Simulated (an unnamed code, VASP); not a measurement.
ReP in VASP and in the unnamed code

```
CELL_PARAMETERS angstrom
-0.04301 2.42522 2.40892
2.39627 -0.03723 2.40314
2.40514 2.42830 -0.04609
ATOMIC_POSITIONS crystal
Re 0.51178 0.51017 0.49297
P 0.98822 0.98983 0.00703
```

Change from the starting cell: all atoms moved at random (sigma 0.03 Å), cell strained at random (1 %).

Alike in both runs: task single point; functional r2SCAN; k mesh 12 × 12 × 12; occupations gaussian, width 0.05 eV; no spin polarisation.

|  | VASP | unnamed code |
| --- | --- | --- |
| version | VASP 6.6.1 | unnamed code |
| potentials or method | VASP PAW PBE potentials, release 64 (Re, P) | scalar-relativistic, plane waves, PAW |
| plane-wave cutoff (eV) | 520 | 500 |
| valence electrons in the cell | 12 | 20 |

The unnamed code gave:

* gap on the k mesh at the Fermi level (eV): none
* pressure (GPa): 5.2
* traceless stress, the component that is largest in VASP (GPa): 4.62
* rms of the force components (eV/Å): 0.050

Problem. Estimate VASP's values.

Solution. gap on the k mesh at the Fermi level (eV): none; pressure (GPa): 6.5; traceless stress, the component that is largest in VASP (GPa): 4.68; rms of the force components (eV/Å): 0.057.

VASP's potentials were made for PBE, not for r2SCAN. Atom by atom the forces differ by 0.015 eV/Å (rms over components). A gap of «none» marks a metal or a gap that the smearing closes. VASP's potentials hold 12 valence electrons a cell and the unnamed code's 20, so a difference there can come from the potentials and not from the codes.

Neither program's run includes spin-orbit coupling.

Run times:

|  | VASP | unnamed code |
| --- | --- | --- |
| wall time | not given | 39 s |
| run on | 1 core | 2 threads |
| processor | AMD EPYC 7R13 (Zen 3) | Arm Neoverse V1 |
| launch command | `mpirun -np 1 vasp_std > vasp.out` | `dft run input.yaml --threads 2 --pin off --max-ram 2662MiB --backend cpu --events-out ev --progress --plain --runs-dir out` |

Each time is that of a single run on a host shared with other jobs, which can slow it. A run may also have computed things that aren't shown. The unnamed code was a development build. These times show the scale of the cost.
